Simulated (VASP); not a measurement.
Here is a VASP 6.6.1 calculation.

INCAR

```
SYSTEM = WF2
PREC = Accurate ; ENCUT = 520
EDIFF = 1E-7 ; ISMEAR = 0
SIGMA = 0.1 ; LREAL = .FALSE.
LASPH = .TRUE. ; NELM = 80
ALGO = Normal ; ISIF = 2
LWAVE = .FALSE. ; LCHARG = .FALSE.
GGA = PE ; NBANDS = 37
```

Contents of KPOINTS:

```
Automatic mesh
0
G
  6 6 14
  0 0 0
```

Contents of POSCAR:

```
WF2
1.0
    5.8785241942      0.0000000000      0.0000000000
    0.0000000000      5.8785241942      0.0000000000
    0.0000000000      0.0000000000      2.4769626272
W F
2 4
Direct
    0.0000000000      0.0000000000      0.0000000000
    0.5000000000      0.5000000000      0.5000000000
    0.2463486675      0.2463486675      0.0000000000
    0.7536513325      0.7536513325      0.0000000000
    0.7463486675      0.2536513325      0.5000000000
    0.2536513325      0.7463486675      0.5000000000
```

Potentials or basis: VASP PAW PBE potentials, release 64 (W_sv, F).

Run with:

```bash
$ cat potpaw_PBE.64/W_sv/POTCAR potpaw_PBE.64/F/POTCAR > POTCAR
$ mpirun -np 1 vasp_std > vasp.out
```

Q: What does it give for the band gap on the k mesh?

A: Zero (bands 28 and 29 overlap by 0.59 eV).

Q: What does it give for the pressure?

A: 0.7 GPa.

Q: Predict the largest force.

A: 0.115 eV/Å.

Forces in eV/Å, atoms in the order of the input:
```
W    0.000  0.000  0.000
W    0.000  0.000  0.000
F    0.081  0.081  0.000
F   -0.081 -0.081  0.000
F    0.081 -0.081  0.000
F   -0.081  0.081  0.000
```

Caveat: spin-orbit coupling is left out, which moves the levels of the heavy elements.

The PBE single point behind this (6 atoms in its input) took 2.5 min of wall time on one MPI rank of Intel Xeon 8481C. The host was shared with other jobs, which can slow a run.
